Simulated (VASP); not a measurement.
## Cr: single point with PBEsol

System: Cr, a slab with vacuum.

```xyz
6
Lattice="2.4371 0.0000 0.0000 -0.8124 2.2978 0.0000 0.0000 0.0000 24.9496" Properties=species:S:1:pos:R:3 pbc="T T T"
Cr    0.8124    1.1489    7.5746
Cr    0.0000    0.0000    9.4779
Cr    0.8124    1.1489   11.4788
Cr    0.0000    0.0000   13.4708
Cr    0.8124    1.1489   15.4717
Cr    0.0000    0.0000   17.3750
```

- Program: VASP 6.6.1
- Task: single point
- Functional: PBEsol
- Potentials or basis: VASP PAW PBE potentials, release 64 (Cr_pv)
- Cutoff: 520 eV
- k mesh: 15 × 15 × 1
- Occupations: gaussian, width 0.1 eV
- Spin: no spin polarisation
- Dipole correction: yes
- Further INCAR settings: ALGO = Fast; EDIFF = 1e-07; NBANDS = 45

```
Largest force          : 0.020 eV/Å
Band gap on the k mesh : zero (bands 36 and 37 overlap by 1.52 eV)
```

Forces on the atoms (eV/Å):
```
Cr   0.000  0.000  0.005
Cr   0.000  0.000  0.020
Cr   0.000  0.000  0.004
Cr   0.000  0.000 -0.004
Cr   0.000  0.000 -0.020
Cr   0.000  0.000 -0.005
```

Levels at points of the mesh, in eV from the Fermi level:
| k point | band 32 | band 33 | band 34 | band 35 | band 36 | band 37 | band 38 | band 39 | band 40 | band 41 |
| --- | --- | --- | --- | --- | --- | --- | --- | --- | --- | --- |
| (0.00, 0.00, 0.00) | -1.00 | -0.97 | -0.94 | -0.86 | -0.68 | -0.44 | 0.38 | 0.38 | 0.83 | 0.88 |

It took 12 min on 1 thread of Intel(R) Xeon(R) 6975P-C (Granite Rapids), with other jobs on the host, peak memory 0.42 GiB.

Caveat: the PAW data sets were made with another functional, which shifts forces and pressure a little; the run has no spin polarisation. Spin polarisation is off, so any magnetic state and its effect on volume and gap are missing.
